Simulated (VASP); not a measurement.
# Li2V3O8 (a cell with a defect) in VASP: single point with PBE

Aim: the single point of Li2V3O8 (a cell with a defect) with PBE.

All numbers are computed with VASP 6.6.1; they aren't measurements. Logs are shortened: lines on timing, memory, paths and dates and some standing lists are left out, and cuts for length are marked.

### 1 The cell of the first run

The cell holds a defect, 13 atoms: a = 5.585 Å, b = 5.728 Å, c = 5.784 Å, α = 60.49°, β = 62.13°, γ = 61.69°.

### 2 Single point, PBE, collinear spin, ferrimagnetic start

Input file INCAR:

```
PREC = Accurate
ENCUT = 520
EDIFF = 1E-7
ISMEAR = -1
SIGMA = 0.0349
LREAL = F
LASPH = T
NELM = 150
ALGO = Normal
ISIF = 2
LWAVE = F
LCHARG = T
ISPIN = 2
MAGMOM = 2 2 -2 0 0 0 0 0 0 0 0 0 0
LORBIT = 11
LMAXMIX = 4
GGA = PE
LELF = T
LVHAR = T
NBANDS = 62
```

Input file KPOINTS:

```
Automatic mesh
0
Gamma
  4 4 4
  0.5 0 0
```

Input file POSCAR:

```
Li2V3O8
1.0
   -0.0566860000      3.9449910000      3.9529780000
    4.1196510000     -0.0823860000      3.9786780000
    4.1624820000      4.0135230000     -0.1252180000
V O Li
3 8 2
Direct
    0.0001900000      0.5050620000      0.4971710000
    0.4977520000      0.4957580000      0.9955460000
    0.4988510000      0.0022040000      0.4966640000
    0.2639000000      0.2622900000      0.2585130000
    0.2868770000      0.7356130000      0.7371880000
    0.2470650000      0.2673220000      0.7202430000
    0.7410770000      0.2913910000      0.7318920000
    0.7238500000      0.2623410000      0.2611770000
    0.7372640000      0.7328310000      0.7419460000
    0.2537070000      0.7147320000      0.2651220000
    0.7500300000      0.7228270000      0.2895060000
    0.1255310000      0.1305130000      0.1195360000
    0.8708910000      0.8717960000      0.8732960000
```

Potentials or basis: VASP PAW PBE potentials, release 64 (V_sv, O, Li_sv).

Launch:

```console
cat potpaw_PBE.64/V_sv/POTCAR potpaw_PBE.64/O/POTCAR potpaw_PBE.64/Li_sv/POTCAR > POTCAR
mpirun -np 1 vasp_std > vasp.out
```

OUTCAR:

```text
PREC = Accurate
   ENCUT = 520
   EDIFF = 1E-7
   ISMEAR = -1
   LREAL = F
   LASPH = T
   NELM = 150
   ISIF = 2
   ISPIN = 2
   LORBIT = 11
   GGA = PE

 ion  position               nearest neighbor table
   1  0.000  0.505  0.497-  11 1.84  10 1.87   6 1.89   7 1.91   9 1.98   4 2.01   3 2.90   3 2.91

   2  0.498  0.496  0.996-   5 1.90   4 1.90   9 1.93   7 1.96   8 1.98  10 2.04   3 2.88   3 2.91

   3  0.499  0.002  0.497-   4 1.91   5 1.94   9 1.96   8 1.96  11 2.04   6 2.04   2 2.88   1 2.90
                             1 2.91   2 2.91
   4  0.264  0.262  0.259-  12 1.88   2 1.90   3 1.91   1 2.01
   5  0.287  0.736  0.737-   2 1.90   3 1.94  13 1.95
   6  0.247  0.267  0.720-   1 1.89  12 1.91   3 2.04
   7  0.741  0.291  0.732-   1 1.91   2 1.96  13 1.98
   8  0.724  0.262  0.261-  12 1.89   3 1.96   2 1.98
   9  0.737  0.733  0.742-  13 1.86   2 1.93   3 1.96   1 1.98
  10  0.254  0.715  0.265-   1 1.87  12 1.97   2 2.04
  11  0.750  0.723  0.290-   1 1.84  13 2.00   3 2.04
  12  0.126  0.131  0.120-   4 1.88   8 1.89   6 1.91  10 1.97
  13  0.871  0.872  0.873-   9 1.86   5 1.95   7 1.98  11 2.00

  LATTYP: Found a triclinic cell.
 ALAT       =     9.7128043777
 B/A-ratio  =     0.5750139461
 C/A-ratio  =     0.5969747191
 COS(alpha) =     0.0020601358
 COS(beta)  =     0.2939711661
 COS(gamma) =     0.8546491277

  Lattice vectors:

 A1 = (   4.0629650000,   3.8626050000,   7.9316560000)
 A2 = (  -0.0566860000,   3.9449910000,   3.9529780000)
 A3 = (  -0.0428310000,  -4.0959090000,   4.1038960000)

Analysis of symmetry for initial positions (statically):
=====================================================================
 Subroutine PRICEL returns:
 Original cell was already a primitive cell.

 Routine SETGRP: Setting up the symmetry group for a
 triclinic supercell.

 Subroutine GETGRP returns: Found  1 space group operations
 (whereof  1 operations were pure point group operations)
 out of a pool of  2 trial point group operations.

The static configuration has the point symmetry C_1 .

Analysis of symmetry for dynamics (positions and initial velocities):
=====================================================================
 Subroutine PRICEL returns:
 Original cell was already a primitive cell.

 Routine SETGRP: Setting up the symmetry group for a
 triclinic supercell.

 Subroutine GETGRP returns: Found  1 space group operations
 (whereof  1 operations were pure point group operations)
 out of a pool of  2 trial point group operations.

The dynamic configuration has the point symmetry C_1 .

Analysis of structural, dynamic, and magnetic symmetry:
=====================================================================
 Subroutine PRICEL returns:
 Original cell was already a primitive cell.

 Routine SETGRP: Setting up the symmetry group for a
 triclinic supercell.

 Subroutine GETGRP returns: Found  1 space group operations
 (whereof  1 operations were pure point group operations)
 out of a pool of  2 trial point group operations.

The overall configuration has the point symmetry C_1 .

 Subroutine INISYM returns: Found  1 space group operations
 (whereof  1 operations are pure point group operations),
 and found     1 'primitive' translations

----------------------------------------------------------------------------------------

                                     Primitive cell

  volume of cell :     134.9887

  direct lattice vectors                    reciprocal lattice vectors
    -0.056686000  3.944991000  3.952978000    -0.118218770  0.126507097  0.125027079
     4.119651000 -0.082386000  3.978678000     0.121190519 -0.121840571  0.123332273
     4.162482000  4.013523000 -0.125218000     0.118687843  0.122309673 -0.120360553

  length of vectors
     5.584997973  5.727843437  5.783623675     0.213568475  0.211525687  0.208645927

  position of ions in fractional coordinates (direct lattice)
     0.000190000  0.505062000  0.497171000
     0.497752000  0.495758000  0.995546000
     0.498851000  0.002204000  0.496664000
     0.263900000  0.262290000  0.258513000
     0.286877000  0.735613000  0.737188000
     0.247065000  0.267322000  0.720243000
     0.741077000  0.291391000  0.731892000
     0.723850000  0.262341000  0.261177000
     0.737264000  0.732831000  0.741946000
     0.253707000  0.714732000  0.265122000
     0.750030000  0.722827000  0.289506000
     0.125531000  0.130513000  0.119536000
     0.870891000  0.871796000  0.873296000

  ion indices of the primitive-cell ions
   primitive index   ion index
                 1           1
                 2           2
                 3           3
[... 39 lines left out ...]
  0.125000  0.000000 -0.000000      2.000000
  0.375000  0.000000  0.000000      2.000000
  0.125000  0.250000 -0.000000      2.000000
  0.375000  0.250000  0.000000      2.000000
 -0.375000  0.250000  0.000000      2.000000
 -0.125000  0.250000 -0.000000      2.000000
[... 16 lines left out ...]
 -0.375000 -0.250000  0.250000      2.000000
 -0.125000 -0.250000  0.250000      2.000000
 [... further k-points ...]
   k-points           NKPTS =     32   k-points in BZ     NKDIM =     32   number of bands    NBANDS=     62
   number of dos      NEDOS =    301   number of ions     NIONS =     13
   total plane-waves  NPLWV =  96768
   dimension x,y,z NGX =    42 NGY =   48 NGZ =   48
   dimension x,y,z NGXF=    84 NGYF=   96 NGZF=   96
   ions per type =               3   8   2
   NGX,Y,Z   is equivalent  to a cutoff of  12.50, 13.93, 13.80 a.u.
   NGXF,Y,Z  is equivalent  to a cutoff of  25.00, 27.86, 27.59 a.u.
 SYSTEM =  unknown system
   PREC   = accura    normal or accurate (medium, high low for compatibility)
   ISTART =      0    job   : 0-new  1-cont  2-samecut
   ICHARG =      2    charge: 1-file 2-atom 10-const
   ISPIN  =      2    spin polarized calculation?
   LNONCOLLINEAR =      F non collinear calculations
   LSORBIT =      F    spin-orbit coupling
   LASPH  =      T    aspherical Exc in radial PAW
   ENCUT  =  520.0 eV  38.22 Ry    6.18 a.u.  10.38 10.65 10.75*2*pi/ulx,y,z
   NELM   =    150;   NELMIN=  2; NELMDL= -5     # of ELM steps
   EDIFF  = 0.1E-06   stopping-criterion for ELM
   LREAL  =      F    real-space projection
   EDIFFG = 0.1E-05   stopping-criterion for IOM
   NSW    =      0    number of steps for IOM
   IBRION =     -1    ionic relax: 0-MD 1-quasi-New 2-CG
   NFREE  =      0    steps in history (QN), initial steepest desc. (CG)
   ISIF   =      2    stress and relaxation
   ISYM   =      2    0-nonsym 1-usesym 2-fastsym
   POTIM  = 0.5000    time-step for ionic-motion
   TEBEG  =    0.0;   TEEND  =   0.0 temperature during run
   PSTRESS=    0.0 pullay stress
   NELECT =      93.0000    total number of electrons
   NUPDOWN=      -1.0000    fix difference up-down
   EMIN   =  10.00;   EMAX   =-10.00  energy-range for DOS
   EFERMI =   0.00;   METHOD = LEGACY
   ISMEAR =    -1;   SIGMA  =   0.03  broadening in eV -4-tet -1-fermi 0-gaus
   EFERMI_NEDOS =   21; number of points for ismear=-14 and -15
   IALGO  =     38    algorithm
   IMIX   =      4    mixing-type and parameters
     AMIX     =   0.40;   BMIX     =  1.00
     AMIX_MAG =   1.60;   BMIX_MAG =  1.00
  volume/ion in A,a.u.               =      10.38        70.07
  Fermi-wavevector in a.u.,A,eV,Ry     =   1.445895  2.732345 28.444496  2.090611
  Thomas-Fermi vector in A             =   2.564025
   LORBIT       =     11    0 simple, 1 ext, 2 COOP (PROOUT), +10 PAW based schemes
   GGA     = PE    functional components
   LHFCALC =     F    Hartree Fock is set to
   AEXX    =    0.0000 exact exchange contribution
   IVDW    =     0    specifies the selected vdW correction
   LEPSILON=     F    determine dielectric tensor
   LRPA    =     F    only Hartree local field effects (RPA)
 spin polarized calculation
  energy-cutoff  :      520.00
  volume of cell :      134.99
 maximum number of plane-waves:      3651
 NGX is ok and might be reduce to    42
   NGX = 21   NGY = 21   NGZ = 21

 number of electron      92.9999990 magnetization       0.9741333

 Free energy of the ion-electron system (eV)
  ---------------------------------------------------
  ext. energy  EPLUGINS =         0.00000000
  ---------------------------------------------------
  free energy    TOTEN  =       -97.73966678 eV

  energy without entropy =      -97.72540560  energy(sigma->0) =      -97.73253619

 E-fermi :   3.8588     XC(G=0): -10.6626

 val. band max:        3.8479312777   @ k =   0.3750   0.2500   0.5000
 cond. band min:       3.8623467216   @ k =   0.3750   0.5000   0.2500
 fundamental gap:      0.0144154439
 Fermi energy:         3.8587519171

 spin component 1

 k-point     1 :       0.1250    0.0000   -0.0000
  band No.  band energies     occupation
      1     -62.3128      1.00000
      2     -62.2515      1.00000
      3     -62.1299      1.00000
      4     -39.8479      1.00000
      5     -39.5985      1.00000
      6     -36.4352      1.00000
[... 1453 lines left out ...]
     57       6.8825      0.00000
     58       6.9793      0.00000

 [... further k-points ...]

 spin component 2

 k-point     1 :       0.1250    0.0000   -0.0000
  band No.  band energies     occupation
      1     -61.9618      1.00000
      2     -61.9034      1.00000
      3     -61.6813      1.00000
      4     -39.8481      1.00000
      5     -39.5988      1.00000
      6     -36.0900      1.00000
[... 1453 lines left out ...]
     57       7.0172      0.00000
     58       7.2091      0.00000

 [... further k-points ...]

 [bands above 58 left out]

------------------------ aborting loop because EDIFF is reached ----------------------------------------

  FORCE on cell =-STRESS in cart. coord.  units (eV):
  Direction    XX          YY          ZZ          XY          YZ          ZX
  --------------------------------------------------------------------------------------
  -------------------------------------------------------------------------------------
  Total      -10.1951190     -2.7376789     -3.8250385     -0.4824193      2.5482832      1.5575017
  in kB     -121.0055893    -32.4934358    -45.3992776     -5.7258216     30.2455042     18.4859455
  external PRESSURE =     -66.2994342 kB  Pullay stress =       0.0000000 kB

 VOLUME and BASIS-vectors are now :
 -----------------------------------------------------------------------------
  energy-cutoff  :      520.00
  volume of cell :      134.99
      direct lattice vectors                 reciprocal lattice vectors
    -0.056686000  3.944991000  3.952978000    -0.118218770  0.126507097  0.125027079
     4.119651000 -0.082386000  3.978678000     0.121190519 -0.121840571  0.123332273
     4.162482000  4.013523000 -0.125218000     0.118687843  0.122309673 -0.120360553

 POSITION                                       TOTAL-FORCE (eV/Angst)
 -----------------------------------------------------------------------------------
      4.15013      1.95455      1.94798         0.287143      0.223164      0.552290
      6.15808      5.91843      3.81540        -0.574139      0.015631      0.408104
      2.04816      3.96115      1.91852         0.310408      0.501124      0.482747
      2.14164      2.05702      2.05439        -0.052343     -0.163493     -0.453707
      6.08274      4.02984      3.96848         1.119119      0.805045      0.872610
      4.08527      3.84336      1.95004        -1.938586     -0.720029     -0.714080
      4.20491      5.83700      3.99717         1.519672      1.225666     -0.048073
      2.12687      3.88221      3.87243        -0.957190     -1.352859     -1.899309
      6.06555      5.82594      5.73718         0.036390      0.096619      0.594708
      4.03363      2.00606      3.81339        -1.289118     -0.910226     -0.825892
      4.14034      4.06125      5.80450         1.499349      0.126652      1.017311
      1.02812      0.96423      1.00052        -0.353537     -0.079847     -0.216175
      7.17721      6.86883      6.80186         0.392833      0.232553      0.229465
 -----------------------------------------------------------------------------------
    total drift:                                0.000286     -0.000584     -0.001193

  FREE ENERGIE OF THE ION-ELECTRON SYSTEM (eV)
  ---------------------------------------------------
  free  energy   TOTEN  =       -97.7396667780 eV

  energy  without entropy=      -97.7254056021  energy(sigma->0) =      -97.73253619

 total charge

# of ion       s       p       d       tot
------------------------------------------
    1        2.303   6.382   2.874  11.560
    2        2.281   6.329   2.833  11.443
    3        2.268   6.306   2.822  11.397
    4        1.575   3.496   0.000   5.071
    5        1.582   3.395   0.000   4.977
    6        1.580   3.381   0.000   4.962
    7        1.582   3.385   0.000   4.967
    8        1.581   3.373   0.000   4.954
    9        1.573   3.491   0.000   5.064
   10        1.581   3.380   0.000   4.962
   11        1.583   3.384   0.000   4.967
   12        2.027   0.065   0.000   2.092
   13        2.023   0.058   0.000   2.082
--------------------------------------------------
tot         23.541  46.426   8.529  78.495

 magnetization (x)

# of ion       s       p       d       tot
------------------------------------------
    1        0.005   0.001   0.156   0.162
    2        0.005   0.003   0.366   0.374
    3        0.007   0.005   0.522   0.534
    4       -0.000  -0.009   0.000  -0.010
    5       -0.000  -0.026   0.000  -0.026
    6        0.000  -0.015   0.000  -0.015
    7        0.000  -0.016   0.000  -0.016
    8       -0.000  -0.038   0.000  -0.038
    9       -0.000  -0.007   0.000  -0.007
   10        0.000  -0.017   0.000  -0.017
   11        0.000  -0.014   0.000  -0.014
   12       -0.000   0.000   0.000  -0.000
   13       -0.000   0.000   0.000   0.000
--------------------------------------------------
tot          0.017  -0.133   1.044   0.928
```

It took 9.8 min on 1 thread of Intel Xeon 6975P-C (Granite Rapids), shared host; peak memory 0.6 GiB.

Results:

| Quantity | Value |
| --- | --- |
| Free energy | -97.7397 eV |
| Largest force | 2.521 eV/Å |
| Band gap on the k mesh | zero (filled and empty bands overlap) |
| Net moment | 0.97 μB per cell |
| Site moments | V +0.16, +0.37, +0.53; O -0.01, -0.03, -0.02, -0.04 (each value once); Li -0.00, +0.00 μB |
| Valence electrons inside the program's atomic spheres | V 11.56, 11.44, 11.40; O 5.07, 4.98, 4.96, 4.97, 4.95, 5.06 (each value once); Li 2.09, 2.08 |

Forces on the atoms (eV/Å):
```
V    0.287  0.223  0.552
V   -0.574  0.016  0.408
V    0.310  0.501  0.483
O   -0.052 -0.163 -0.454
O    1.119  0.805  0.873
O   -1.939 -0.720 -0.714
O    1.520  1.226 -0.048
O   -0.957 -1.353 -1.899
O    0.036  0.097  0.595
O   -1.289 -0.910 -0.826
O    1.499  0.127  1.017
Li  -0.354 -0.080 -0.216
Li   0.393  0.233  0.229
```

Levels at points of the mesh, in eV from the Fermi level:
Spin up:
```tsv
k point	band 43	band 44	band 45	band 46	band 47	band 48	band 49	band 50	band 51	band 52
(0.12, 0.00, 0.00)	-1.59	-1.29	-1.14	-0.98	-0.46	-0.36	0.40	0.47	0.55	0.71
```
Spin down:
```tsv
k point	band 43	band 44	band 45	band 46	band 47	band 48	band 49	band 50
(0.12, 0.00, 0.00)	-1.51	-1.32	-1.13	-1.00	0.04	0.08	0.82	0.88
```

Caveat: the cutoff is under 1.25 times the usual one of these potentials, so pressure, stress and relaxed cells hold a basis-set (Pulay) error; a moment this small can come from the mesh or the smearing; semilocal functionals often make such compounds metallic where correlation or magnetic order opens a gap, which also shifts bond lengths.
